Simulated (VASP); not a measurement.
# Hg5S4Cl4 (a cell with a defect) in VASP: single point with PBE

Aim: the single point of Hg5S4Cl4 (a cell with a defect) with PBE.

Everything below comes from runs of VASP 6.6.1. Logs are shortened: lines on timing, memory, paths and dates and some standing lists are left out, and cuts for length are marked.

### Step 1. The cell of the first run

The cell holds a defect, 13 atoms: a = 7.798 Å, b = 7.571 Å, c = 7.639 Å, α = 109.21°, β = 109.34°, γ = 109.87°.

### Step 2. Single point, PBE

Input file INCAR:

```
ALGO = Normal
EDIFF = 1E-6
ENCUT = 400
GGA = PE
GGA_COMPAT = False
ISIF = 2
ISMEAR = -1
LASPH = True
LCHARG = False
LREAL = False
LWAVE = False
NBANDS = 68
NELECT = 113.0
NELM = 120
PREC = Accurate
SIGMA = 0.1
```

Input file KPOINTS:

```
Automatic mesh
0
Gamma
  3 3 3
  0 0.5 0.5
```

Input file POSCAR:

```
Hg5S4Cl4
1.0
   -4.4601310000      4.5322100000      4.5131890000
    4.3754100000     -4.4205430000      4.3168020000
    4.4346030000      4.3950150000     -4.4015230000
Cl S Hg
4 4 5
Direct
    0.0270500000      0.0428410000      0.0590190000
    0.4955250000      0.9814970000      0.4569690000
    0.4562660000      0.5232670000      0.9922060000
    0.0245010000      0.4927000000      0.5237370000
    0.5146690000      0.5242270000      0.5355770000
    0.4890760000      0.0120380000      0.9610560000
    0.9518530000      0.5107170000      0.9834990000
    0.0160530000      0.9571360000      0.4862000000
    0.2541660000      0.5503780000      0.3235090000
    0.3037840000      0.2574490000      0.5262340000
    0.1911220000      0.7630080000      0.9431230000
    0.5681950000      0.3082310000      0.2734930000
    0.9418710000      0.1863770000      0.7487750000
```

Potentials or basis: VASP PAW PBE potentials, release 64 (Cl, S, Hg).

Command:

```console
$ cat potpaw_PBE.64/Cl/POTCAR potpaw_PBE.64/S/POTCAR potpaw_PBE.64/Hg/POTCAR > POTCAR
$ mpirun -np 1 vasp_std > vasp.out
```

OUTCAR:

```text
EDIFF = 1E-6
   ENCUT = 400
   GGA = PE
   ISIF = 2
   ISMEAR = -1
   LASPH = True
   LREAL = False
   NELECT = 113.0
   NELM = 120
   PREC = Accurate

 ion  position               nearest neighbor table
   1  0.027  0.043  0.059-  11 2.88  13 2.90  10 2.96   9 3.14
   2  0.496  0.981  0.457-   9 2.76  13 2.90  10 2.97  12 3.20  11 3.27
   3  0.456  0.523  0.992-  10 3.00  12 3.17  11 3.19
   4  0.025  0.493  0.524-  11 2.69   9 2.73  12 2.94  10 3.25
   5  0.515  0.524  0.536-  10 2.09   9 2.26  12 2.39
   6  0.489  0.012  0.961-  11 2.37  12 2.38
   7  0.952  0.511  0.983-  11 2.36  13 2.48   9 2.71
   8  0.016  0.957  0.486-  10 2.43  13 2.56
   9  0.254  0.550  0.324-   5 2.26   7 2.71   4 2.73   2 2.76   1 3.14  10 3.15  12 3.57  13 3.63
                            11 3.73
  10  0.304  0.257  0.526-   5 2.09   8 2.43   1 2.96   2 2.97   3 3.00   9 3.15   4 3.25  12 3.27
                            13 3.73
  11  0.191  0.763  0.943-   7 2.36   6 2.37   4 2.69   1 2.88   3 3.19   2 3.27  12 3.47  13 3.62
                             9 3.73
  12  0.568  0.308  0.273-   6 2.38   5 2.39   4 2.94   3 3.17   2 3.20  10 3.27  11 3.47   9 3.57

  13  0.942  0.186  0.749-   7 2.48   8 2.56   1 2.90   2 2.90  11 3.62   9 3.63  10 3.73

  LATTYP: Found a triclinic cell.
 ALAT       =     7.5710100112
 B/A-ratio  =     1.6376493340
 C/A-ratio  =     1.0299286783
 COS(alpha) =     0.0035426545
 COS(beta)  =     0.3399160881
 COS(gamma) =     0.8133113581

  Lattice vectors:

 A1 = (   4.3754100000,  -4.4205430000,   4.3168020000)
 A2 = (  -0.0591930000,  -8.8155580000,   8.7183250000)
 A3 = (   4.4601310000,  -4.5322100000,  -4.5131890000)

Analysis of symmetry for initial positions (statically):
=====================================================================
 Subroutine PRICEL returns:
 Original cell was already a primitive cell.

 Routine SETGRP: Setting up the symmetry group for a
 triclinic supercell.

 Subroutine GETGRP returns: Found  1 space group operations
 (whereof  1 operations were pure point group operations)
 out of a pool of  2 trial point group operations.

The static configuration has the point symmetry C_1 .

Analysis of symmetry for dynamics (positions and initial velocities):
=====================================================================
 Subroutine PRICEL returns:
 Original cell was already a primitive cell.

 Routine SETGRP: Setting up the symmetry group for a
 triclinic supercell.

 Subroutine GETGRP returns: Found  1 space group operations
 (whereof  1 operations were pure point group operations)
 out of a pool of  2 trial point group operations.

The dynamic configuration has the point symmetry C_1 .

 Subroutine INISYM returns: Found  1 space group operations
 (whereof  1 operations are pure point group operations),
 and found     1 'primitive' translations

----------------------------------------------------------------------------------------

                                     Primitive cell

  volume of cell :     347.1452

  direct lattice vectors                    reciprocal lattice vectors
    -4.460131000  4.532210000  4.513189000     0.001396281  0.110621626  0.111864838
     4.375410000 -4.420543000  4.316802000     0.114603789 -0.001102802  0.114363932
     4.434603000  4.395015000 -4.401523000     0.113829587  0.112346506 -0.000328612

  length of vectors
     7.797600334  7.571010011  7.639061810     0.157330339  0.161908473  0.159934425

  position of ions in fractional coordinates (direct lattice)
     0.027050000  0.042841000  0.059019000
     0.495525000  0.981497000  0.456969000
     0.456266000  0.523267000  0.992206000
     0.024501000  0.492700000  0.523737000
     0.514669000  0.524227000  0.535577000
     0.489076000  0.012038000  0.961056000
     0.951853000  0.510717000  0.983499000
     0.016053000  0.957136000  0.486200000
     0.254166000  0.550378000  0.323509000
     0.303784000  0.257449000  0.526234000
     0.191122000  0.763008000  0.943123000
     0.568195000  0.308231000  0.273493000
     0.941871000  0.186377000  0.748775000

  ion indices of the primitive-cell ions
   primitive index   ion index
                 1           1
                 2           2
                 3           3
                 4           4
                 5           5
                 6           6
                 7           7
                 8           8
                 9           9
                10          10
                11          11
                12          12
                13          13

----------------------------------------------------------------------------------------

 KPOINTS: Automatic mesh

Automatic generation of k-mesh.
 Grid dimensions read from file:
 generate k-points for:    3    3    3

 Generating k-lattice:

  Cartesian coordinates                     Fractional coordinates (reciprocal lattice)
     0.000465427  0.036873875  0.037288279     0.333333333 -0.000000000  0.000000000
     0.038201263 -0.000367601  0.038121311     0.000000000  0.333333333  0.000000000
     0.037943196  0.037448835 -0.000109537     0.000000000 -0.000000000  0.333333333

  Length of vectors
     0.052443446  0.053969491  0.053311475

  Shift w.r.t. Gamma in fractional coordinates (k-lattice)
     0.000000000  0.500000000  0.500000000

 Subroutine IBZKPT returns following result:
 ===========================================

 Found     14 irreducible k-points:

 Following reciprocal coordinates:
            Coordinates               Weight
  0.000000  0.166667  0.166667      2.000000
  0.333333  0.166667  0.166667      2.000000
 -0.333333  0.166667  0.166667      2.000000
 -0.000000  0.500000  0.166667      2.000000
  0.333333  0.500000  0.166667      2.000000
 -0.333333  0.500000  0.166667      2.000000
  0.000000 -0.166667  0.166667      2.000000
  0.333333 -0.166667  0.166667      2.000000
 -0.333333 -0.166667  0.166667      2.000000
  0.000000  0.166667  0.500000      2.000000
  0.333333  0.166667  0.500000      2.000000
 -0.333333  0.166667  0.500000      2.000000
 -0.000000  0.500000  0.500000      1.000000
  0.333333  0.500000  0.500000      2.000000
   k-points           NKPTS =     14   k-points in BZ     NKDIM =     14   number of bands    NBANDS=     68
   number of dos      NEDOS =    301   number of ions     NIONS =     13
   total plane-waves  NPLWV = 135000
   dimension x,y,z NGX =    54 NGY =   50 NGZ =   50
   dimension x,y,z NGXF=   108 NGYF=  100 NGZF=  100
   ions per type =               4   4   5
   NGX,Y,Z   is equivalent  to a cutoff of  11.51, 10.98, 10.88 a.u.
   NGXF,Y,Z  is equivalent  to a cutoff of  23.03, 21.96, 21.76 a.u.
 SYSTEM =  unknown system
   PREC   = accura    normal or accurate (medium, high low for compatibility)
   ISTART =      0    job   : 0-new  1-cont  2-samecut
   ICHARG =      2    charge: 1-file 2-atom 10-const
   ISPIN  =      1    spin polarized calculation?
   LNONCOLLINEAR =      F non collinear calculations
   LSORBIT =      F    spin-orbit coupling
   LASPH  =      T    aspherical Exc in radial PAW
   ENCUT  =  400.0 eV  29.40 Ry    5.42 a.u.  12.72 12.35 12.46*2*pi/ulx,y,z
   NELM   =    120;   NELMIN=  2; NELMDL= -5     # of ELM steps
   EDIFF  = 0.1E-05   stopping-criterion for ELM
   LREAL  =      F    real-space projection
   EDIFFG = 0.1E-04   stopping-criterion for IOM
   NSW    =      0    number of steps for IOM
   IBRION =     -1    ionic relax: 0-MD 1-quasi-New 2-CG
   NFREE  =      0    steps in history (QN), initial steepest desc. (CG)
   ISIF   =      2    stress and relaxation
   ISYM   =      2    0-nonsym 1-usesym 2-fastsym
   POTIM  = 0.5000    time-step for ionic-motion
   TEBEG  =    0.0;   TEEND  =   0.0 temperature during run
   PSTRESS=    0.0 pullay stress
   NELECT =     113.0000    total number of electrons
   NUPDOWN=      -1.0000    fix difference up-down
   EMIN   =  10.00;   EMAX   =-10.00  energy-range for DOS
   EFERMI =   0.00;   METHOD = LEGACY
   ISMEAR =    -1;   SIGMA  =   0.10  broadening in eV -4-tet -1-fermi 0-gaus
   EFERMI_NEDOS =   21; number of points for ismear=-14 and -15
   IALGO  =     38    algorithm
   IMIX   =      4    mixing-type and parameters
     AMIX     =   0.40;   BMIX     =  1.00
     AMIX_MAG =   1.60;   BMIX_MAG =  1.00
  volume/ion in A,a.u.               =      26.70       180.20
  Fermi-wavevector in a.u.,A,eV,Ry     =   1.126153  2.128120 17.255176  1.268220
  Thomas-Fermi vector in A             =   2.262833
   LORBIT       =      0    0 simple, 1 ext, 2 COOP (PROOUT), +10 PAW based schemes
   GGA     = PE    functional components
   LHFCALC =     F    Hartree Fock is set to
   AEXX    =    0.0000 exact exchange contribution
   IVDW    =     0    specifies the selected vdW correction
   LEPSILON=     F    determine dielectric tensor
   LRPA    =     F    only Hartree local field effects (RPA)
 non-spin polarized calculation
  energy-cutoff  :      400.00
  volume of cell :      347.15
 maximum number of plane-waves:      6334
 NGX is ok and might be reduce to    54
   NGX = 25   NGY = 25   NGZ = 25

 number of electron     113.0000004 magnetization

 Free energy of the ion-electron system (eV)
  ---------------------------------------------------
  ext. energy  EPLUGINS =         0.00000000
  ---------------------------------------------------
  free energy    TOTEN  =       -24.63796478 eV

  energy without entropy =      -24.43647898  energy(sigma->0) =      -24.53722188

 E-fermi :   0.8207     XC(G=0):  -8.8605

 val. band max:        0.8139077860   @ k =   0.0000   0.1667   0.5000
 cond. band min:       0.8339948259   @ k =   0.0000  -0.1667   0.1667
 fundamental gap:      0.0200870399
 Fermi energy:         0.8206842989

 k-point     1 :       0.0000    0.1667    0.1667
  band No.  band energies     occupation
      1     -13.5866      2.00000
      2     -13.3185      2.00000
      3     -13.0373      2.00000
      4     -12.8111      2.00000
      5     -12.1991      2.00000
      6     -11.5455      2.00000
[... 60 lines left out ...]
     67       7.3264      0.00000
     68       7.5484      0.00000

 k-point     2 :       0.3333    0.1667    0.1667
  band No.  band energies     occupation
      1     -13.5483      2.00000
      2     -13.3535      2.00000
      3     -13.0375      2.00000
      4     -12.8125      2.00000
      5     -12.1967      2.00000
      6     -11.5447      2.00000
[... 60 lines left out ...]
     67       6.9621      0.00000
     68       7.3679      0.00000

 k-point     3 :      -0.3333    0.1667    0.1667
  band No.  band energies     occupation
      1     -13.5695      2.00000
      2     -13.3478      2.00000
      3     -13.0374      2.00000
      4     -12.8013      2.00000
      5     -12.1947      2.00000
      6     -11.5475      2.00000
[... 770 lines left out ...]
     67       6.9602      0.00000
     68       7.2936      0.00000

 k-point    14 :       0.3333    0.5000    0.5000
  band No.  band energies     occupation
      1     -13.5313      2.00000
      2     -13.3473      2.00000
      3     -13.0570      2.00000
      4     -12.8066      2.00000
      5     -12.1985      2.00000
      6     -11.5939      2.00000
[... 60 lines left out ...]
     67       7.0520      0.00000
     68       7.3450      0.00000

------------------------ aborting loop because EDIFF is reached ----------------------------------------

  FORCE on cell =-STRESS in cart. coord.  units (eV):
  Direction    XX          YY          ZZ          XY          YZ          ZX
  --------------------------------------------------------------------------------------
  -------------------------------------------------------------------------------------
  Total       13.2264536     14.6484694     26.1464447     -0.3116247     -2.0084912      1.7265219
  in kB       61.0439717     67.6069923    120.6735287     -1.4382395     -9.2697775      7.9684060
  external PRESSURE =      83.1081642 kB  Pullay stress =       0.0000000 kB

 VOLUME and BASIS-vectors are now :
 -----------------------------------------------------------------------------
  energy-cutoff  :      400.00
  volume of cell :      347.15
      direct lattice vectors                 reciprocal lattice vectors
    -4.460131000  4.532210000  4.513189000     0.001396281  0.110621626  0.111864838
     4.375410000 -4.420543000  4.316802000     0.114603789 -0.001102802  0.114363932
     4.434603000  4.395015000 -4.401523000     0.113829587  0.112346506 -0.000328612

 POSITION                                       TOTAL-FORCE (eV/Angst)
 -----------------------------------------------------------------------------------
      0.32853      0.19261      0.04724        -0.124703     -0.621886     -0.035434
      4.11082     -0.08454      4.46197         0.112579      0.183198      0.100016
      4.65454      4.11553     -0.04916         0.110886      0.263494     -0.145456
      4.36905      0.23487     -0.06777        -0.317554     -0.651929     -0.237856
      2.37329      2.36909      2.22843         0.874317      2.057940      6.206660
      2.13323      6.38724     -1.97085         0.030279     -0.058003      0.546483
      2.35063      6.37884      2.17166         0.045530      1.045938     -0.960070
      6.27237     -2.02145      2.06420         0.929910      0.172890     -0.051462
      2.70915      0.14079      2.09904         0.150978     -3.627270      0.347111
      2.10517      2.55155      0.16616        -0.383936      1.043095     -6.944572
      6.66842      1.63834      0.00515         0.190715      0.363275      0.401948
      0.02725      2.41464      2.69116        -0.803072     -0.316748      0.395122
     -0.06487      6.73575      1.75964        -0.815929      0.146006      0.377510
 -----------------------------------------------------------------------------------
    total drift:                                0.000232     -0.000187     -0.000467

  FREE ENERGIE OF THE ION-ELECTRON SYSTEM (eV)
  ---------------------------------------------------
  free  energy   TOTEN  =       -24.6379647788 eV

  energy  without entropy=      -24.4364789773  energy(sigma->0) =      -24.53722188
```

It took 5.9 min on 1 thread of Intel Xeon 8481C, shared host; peak memory 0.44 GiB.

What came out:

```
Free energy   : -24.6380 eV
Largest force : 7.033 eV/Å
```

Forces on the atoms (eV/Å):
```
Cl  -0.125 -0.622 -0.035
Cl   0.113  0.183  0.100
Cl   0.111  0.263 -0.145
Cl  -0.318 -0.652 -0.238
S    0.874  2.058  6.207
S    0.030 -0.058  0.546
S    0.046  1.046 -0.960
S    0.930  0.173 -0.051
Hg   0.151 -3.627  0.347
Hg  -0.384  1.043 -6.945
Hg   0.191  0.363  0.402
Hg  -0.803 -0.317  0.395
Hg  -0.816  0.146  0.378
```

Levels at points of the mesh, in eV from the Fermi level:
| k point | band 54 | band 55 | band 56 | band 57 | band 58 | band 59 | band 60 | band 61 |
| --- | --- | --- | --- | --- | --- | --- | --- | --- |
| (0.00, 0.50, 0.50) | -0.69 | -0.56 | -0.17 | -0.02 | 2.48 | 2.76 | 3.06 | 3.97 |

Caveat: the cell carries a net charge on a neutralising background, which shifts energy and pressure; the cell is charged against a uniform background, so pressure and absolute levels hang on convention; spin-orbit coupling is left out, which moves the levels of the heavy elements; an odd number of electrons without spin polarisation forces a metal; a magnetic or distorted state may lie lower.
